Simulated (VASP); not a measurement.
# MgSe (e600) (F-43m) in VASP: single point with PBEsol

Aim: the single point of MgSe (e600) with PBEsol.

Everything below comes from runs of VASP 6.6.1. Logs are shortened: lines on timing, memory, paths and dates and some standing lists are left out, and cuts for length are marked.

## (1) The cell of the first run

The structure is cubic, space group F-43m (No. 216). The conventional cell has a = 5.937 Å, b = 5.937 Å, c = 5.937 Å, α = 90.00°, β = 90.00°, γ = 90.00°. Within 3.4 Å of Mg (site symmetry -43m) lie 4 Se at 2.57 Å. Within 3.4 Å of Se (site symmetry -43m) lie 4 Mg at 2.57 Å.

## (2) Single point, PBEsol

The input, INCAR:

```
SYSTEM = MgSe
  PREC = Accurate
  ENCUT = 600
  EDIFF = 1E-6
  ISMEAR = 0
  SIGMA = 0.02
  LREAL = .FALSE.
  LASPH = .TRUE.
  NELM = 120
  ALGO = Normal
  ISIF = 2
  LWAVE = .FALSE.
  LCHARG = .FALSE.
  GGA = PS
  NBANDS = 11
  GGA_COMPAT = .FALSE.
```

The input, KPOINTS:

```
Automatic mesh
0
G
  8 8 8
  0 0 0
```

The input, POSCAR:

```
MgSe
1.0
    0.0000000000      2.9684194692      2.9684194692
    2.9684194692      0.0000000000      2.9684194692
    2.9684194692      2.9684194692      0.0000000000
Mg Se
1 1
Direct
    0.0000000000      0.0000000000      0.0000000000
    0.2500000000      0.2500000000      0.2500000000
```

Potentials or basis: VASP PAW PBE potentials, release 64 (Mg, Se).

The run is started by

```bash
> cat potpaw_PBE.64/Mg/POTCAR potpaw_PBE.64/Se/POTCAR > POTCAR
> mpirun -np 1 vasp_std > vasp.out
```

OUTCAR:

```text
SYSTEM = MgSe
   PREC = Accurate
   ENCUT = 600
   EDIFF = 1E-6
   ISMEAR = 0
   LREAL = .FALSE.
   LASPH = .TRUE.
   NELM = 120
   ISIF = 2
   GGA = PS

 ion  position               nearest neighbor table
   1  0.000  0.000  0.000-   2 2.57   2 2.57   2 2.57   2 2.57
   2  0.250  0.250  0.250-   1 2.57   1 2.57   1 2.57   1 2.57

  LATTYP: Found a face centered cubic cell.
 ALAT       =     5.9368389384

  Lattice vectors:

 A1 = (   0.0000000000,   2.9684194692,   2.9684194692)
 A2 = (   2.9684194692,   0.0000000000,   2.9684194692)
 A3 = (   2.9684194692,   2.9684194692,   0.0000000000)

Analysis of symmetry for initial positions (statically):
=====================================================================
 Subroutine PRICEL returns:
 Original cell was already a primitive cell.

 Routine SETGRP: Setting up the symmetry group for a
 face centered cubic supercell.

 Subroutine GETGRP returns: Found 24 space group operations
 (whereof 24 operations were pure point group operations)
 out of a pool of 48 trial point group operations.

The static configuration has the point symmetry T_d .

Analysis of symmetry for dynamics (positions and initial velocities):
=====================================================================
 Subroutine PRICEL returns:
 Original cell was already a primitive cell.

 Routine SETGRP: Setting up the symmetry group for a
 face centered cubic supercell.

 Subroutine GETGRP returns: Found 24 space group operations
 (whereof 24 operations were pure point group operations)
 out of a pool of 48 trial point group operations.

The dynamic configuration has the point symmetry T_d .

 Subroutine INISYM returns: Found 24 space group operations
 (whereof 24 operations are pure point group operations),
 and found     1 'primitive' translations

----------------------------------------------------------------------------------------

                                     Primitive cell

  volume of cell :      52.3125

  direct lattice vectors                    reciprocal lattice vectors
     0.000000000  2.968419469  2.968419469    -0.168439806  0.168439806  0.168439806
     2.968419469  0.000000000  2.968419469     0.168439806 -0.168439806  0.168439806
     2.968419469  2.968419469  0.000000000     0.168439806  0.168439806 -0.168439806

  length of vectors
     4.197979072  4.197979072  4.197979072     0.291746302  0.291746302  0.291746302

  position of ions in fractional coordinates (direct lattice)
     0.000000000  0.000000000  0.000000000
     0.250000000  0.250000000  0.250000000

  ion indices of the primitive-cell ions
   primitive index   ion index
                 1           1
                 2           2

----------------------------------------------------------------------------------------

 KPOINTS: Automatic mesh

Automatic generation of k-mesh.
 Grid dimensions read from file:
 generate k-points for:    8    8    8

 Generating k-lattice:

  Cartesian coordinates                     Fractional coordinates (reciprocal lattice)
    -0.021054976  0.021054976  0.021054976     0.125000000  0.000000000  0.000000000
     0.021054976 -0.021054976  0.021054976     0.000000000  0.125000000  0.000000000
     0.021054976  0.021054976 -0.021054976     0.000000000  0.000000000  0.125000000

  Length of vectors
     0.036468288  0.036468288  0.036468288

  Shift w.r.t. Gamma in fractional coordinates (k-lattice)
     0.000000000  0.000000000  0.000000000

 Subroutine IBZKPT returns following result:
 ===========================================

 Found     29 irreducible k-points:

 Following reciprocal coordinates:
            Coordinates               Weight
  0.000000  0.000000  0.000000      1.000000
  0.125000  0.000000  0.000000      8.000000
  0.250000  0.000000  0.000000      8.000000
  0.375000  0.000000  0.000000      8.000000
  0.500000  0.000000  0.000000      4.000000
  0.125000  0.125000  0.000000      6.000000
[... 16 lines left out ...]
  0.500000  0.250000  0.125000     48.000000
 -0.375000  0.250000  0.125000     24.000000
 [... further k-points ...]
   k-points           NKPTS =     29   k-points in BZ     NKDIM =     29   number of bands    NBANDS=     11
   number of dos      NEDOS =    301   number of ions     NIONS =      2
   total plane-waves  NPLWV =  46656
   dimension x,y,z NGX =    36 NGY =   36 NGZ =   36
   dimension x,y,z NGXF=    72 NGYF=   72 NGZF=   72
   ions per type =               1   1
   NGX,Y,Z   is equivalent  to a cutoff of  14.26, 14.26, 14.26 a.u.
   NGXF,Y,Z  is equivalent  to a cutoff of  28.51, 28.51, 28.51 a.u.
 SYSTEM =  MgSe
   PREC   = accura    normal or accurate (medium, high low for compatibility)
   ISTART =      0    job   : 0-new  1-cont  2-samecut
   ICHARG =      2    charge: 1-file 2-atom 10-const
   ISPIN  =      1    spin polarized calculation?
   LNONCOLLINEAR =      F non collinear calculations
   LSORBIT =      F    spin-orbit coupling
   LASPH  =      T    aspherical Exc in radial PAW
   ENCUT  =  600.0 eV  44.10 Ry    6.64 a.u.   8.38  8.38  8.38*2*pi/ulx,y,z
   NELM   =    120;   NELMIN=  2; NELMDL= -5     # of ELM steps
   EDIFF  = 0.1E-05   stopping-criterion for ELM
   LREAL  =      F    real-space projection
   EDIFFG = 0.1E-04   stopping-criterion for IOM
   NSW    =      0    number of steps for IOM
   IBRION =     -1    ionic relax: 0-MD 1-quasi-New 2-CG
   NFREE  =      0    steps in history (QN), initial steepest desc. (CG)
   ISIF   =      2    stress and relaxation
   ISYM   =      2    0-nonsym 1-usesym 2-fastsym
   POTIM  = 0.5000    time-step for ionic-motion
   TEBEG  =    0.0;   TEEND  =   0.0 temperature during run
   PSTRESS=    0.0 pullay stress
   NELECT =       8.0000    total number of electrons
   NUPDOWN=      -1.0000    fix difference up-down
   EMIN   =  10.00;   EMAX   =-10.00  energy-range for DOS
   EFERMI =   0.00;   METHOD = LEGACY
   ISMEAR =     0;   SIGMA  =   0.02  broadening in eV -4-tet -1-fermi 0-gaus
   EFERMI_NEDOS =   21; number of points for ismear=-14 and -15
   IALGO  =     38    algorithm
   IMIX   =      4    mixing-type and parameters
     AMIX     =   0.40;   BMIX     =  1.00
     AMIX_MAG =   1.60;   BMIX_MAG =  1.00
  volume/ion in A,a.u.               =      26.16       176.51
  Fermi-wavevector in a.u.,A,eV,Ry     =   0.875460  1.654379 10.427912  0.766430
  Thomas-Fermi vector in A             =   1.995134
   LORBIT       =      0    0 simple, 1 ext, 2 COOP (PROOUT), +10 PAW based schemes
   GGA     = PS    functional components
   LHFCALC =     F    Hartree Fock is set to
   AEXX    =    0.0000 exact exchange contribution
   IVDW    =     0    specifies the selected vdW correction
   LEPSILON=     F    determine dielectric tensor
   LRPA    =     F    only Hartree local field effects (RPA)
 non-spin polarized calculation
 Gauss-broadening in eV      SIGMA  =   0.02
  energy-cutoff  :      600.00
  volume of cell :       52.31
 maximum number of plane-waves:      1807
 NGX is ok and might be reduce to    36
   NGX = 17   NGY = 17   NGZ = 17

 number of electron       8.0000000 magnetization

 Free energy of the ion-electron system (eV)
  ---------------------------------------------------
  ext. energy  EPLUGINS =         0.00000000
  ---------------------------------------------------
  free energy    TOTEN  =        -8.00604602 eV

  energy without entropy =       -8.00604602  energy(sigma->0) =       -8.00604602

 E-fermi :   0.7134     XC(G=0):  -8.3733

 val. band max:        0.6100249981   @ k =   0.0000   0.0000   0.0000
 cond. band min:       3.1325484671   @ k =   0.0000   0.0000   0.0000
 fundamental gap:      2.5225234690
 Fermi energy:         0.7133851463

 k-point     1 :       0.0000    0.0000    0.0000
  band No.  band energies     occupation
      1     -11.0302      2.00000
      2       0.6100      2.00000
      3       0.6100      2.00000
      4       0.6100      2.00000
      5       3.1325      0.00000
      6       7.6794      0.00000
      7       7.6794      0.00000
      8       7.6794      0.00000
      9      10.8692      0.00000
     10      10.8692      0.00000
     11      12.1810      0.00000

 k-point     2 :       0.1250    0.0000    0.0000
  band No.  band energies     occupation
      1     -10.9562      2.00000
      2      -0.1859      2.00000
      3       0.5488      2.00000
      4       0.5488      2.00000
      5       3.8902      0.00000
      6       7.5072      0.00000
      7       7.8552      0.00000
      8       7.8552      0.00000
      9      10.3052      0.00000
     10      10.3052      0.00000
     11      12.1440      0.00000

 k-point     3 :       0.2500    0.0000    0.0000
  band No.  band energies     occupation
      1     -10.7659      2.00000
      2      -1.4039      2.00000
      3       0.4119      2.00000
      4       0.4119      2.00000
      5       4.6992      0.00000
      6       7.7042      0.00000
      7       7.9312      0.00000
      8       7.9312      0.00000
      9      10.2832      0.00000
     10      10.2832      0.00000
     11      11.3350      0.00000

 k-point     4 :       0.3750    0.0000    0.0000
  band No.  band energies     occupation
      1     -10.5562      2.00000
      2      -2.3149      2.00000
      3       0.2878      2.00000
      4       0.2878      2.00000
      5       4.8001      0.00000
      6       7.6272      0.00000
      7       7.6272      0.00000
      8       8.4129      0.00000
      9      11.3693      0.00000
     10      11.5391      0.00000
     11      11.5391      0.00000
[... 239 lines left out ...]
 k-point    22 :       0.3750    0.2500    0.1250
  band No.  band energies     occupation
      1     -10.6192      2.00000
      2      -1.6204      2.00000
      3      -0.3195      2.00000
      4       0.1836      2.00000
      5       5.6171      0.00000
      6       6.6410      0.00000
      7       7.4775      0.00000
      8       8.9724      0.00000
      9       9.6200      0.00000
     10      12.1806      0.00000
     11      13.7717      0.00000

 k-point    23 :       0.5000    0.2500    0.1250
  band No.  band energies     occupation
      1     -10.4457      2.00000
      2      -2.1100      2.00000
      3      -0.6936      2.00000
      4      -0.0083      2.00000
      5       5.8916      0.00000
      6       6.5793      0.00000
      7       7.7879      0.00000
      8       8.9197      0.00000
      9      10.6697      0.00000
     10      12.7555      0.00000
     11      13.7000      0.00000

 k-point    24 :      -0.3750    0.2500    0.1250
  band No.  band energies     occupation
      1     -10.3694      2.00000
      2      -2.3166      2.00000
      3      -0.8065      2.00000
      4      -0.1093      2.00000
      5       5.9562      0.00000
      6       6.3335      0.00000
      7       8.6523      0.00000
      8       8.8736      0.00000
      9      10.8106      0.00000
     10      12.4276      0.00000
     11      14.0035      0.00000

 [... further k-points ...]
[... 5 lines left out ...]
  --------------------------------------------------------------------------------------
  -------------------------------------------------------------------------------------
  Total        0.0011331      0.0011331      0.0011331      0.0000000     -0.0000000     -0.0000000
  in kB        0.0347029      0.0347029      0.0347029      0.0000000     -0.0000000     -0.0000000
  external PRESSURE =       0.0347029 kB  Pullay stress =       0.0000000 kB

 VOLUME and BASIS-vectors are now :
 -----------------------------------------------------------------------------
  energy-cutoff  :      600.00
  volume of cell :       52.31
      direct lattice vectors                 reciprocal lattice vectors
     0.000000000  2.968419469  2.968419469    -0.168439806  0.168439806  0.168439806
     2.968419469  0.000000000  2.968419469     0.168439806 -0.168439806  0.168439806
     2.968419469  2.968419469  0.000000000     0.168439806  0.168439806 -0.168439806

 POSITION                                       TOTAL-FORCE (eV/Angst)
 -----------------------------------------------------------------------------------
      0.00000      0.00000      0.00000        -0.000000     -0.000000     -0.000000
      1.48421      1.48421      1.48421         0.000000      0.000000      0.000000
 -----------------------------------------------------------------------------------
    total drift:                                0.000000      0.000000      0.000000

  FREE ENERGIE OF THE ION-ELECTRON SYSTEM (eV)
  ---------------------------------------------------
  free  energy   TOTEN  =        -8.0060460218 eV

  energy  without entropy=       -8.0060460218  energy(sigma->0) =       -8.00604602
```

Run time: 20 s. Hardware: 1 thread of Intel Xeon Platinum 8375C at 2.90GHz (Ice Lake), shared host; peak memory 0.2 GiB.

What came out:

* Free energy: -8.0060 eV
* Pressure: 0.0 GPa
* Band gap on the k mesh: 2.52 eV, direct

Caveat: the PAW data sets were made with another functional, which shifts forces and pressure a little.
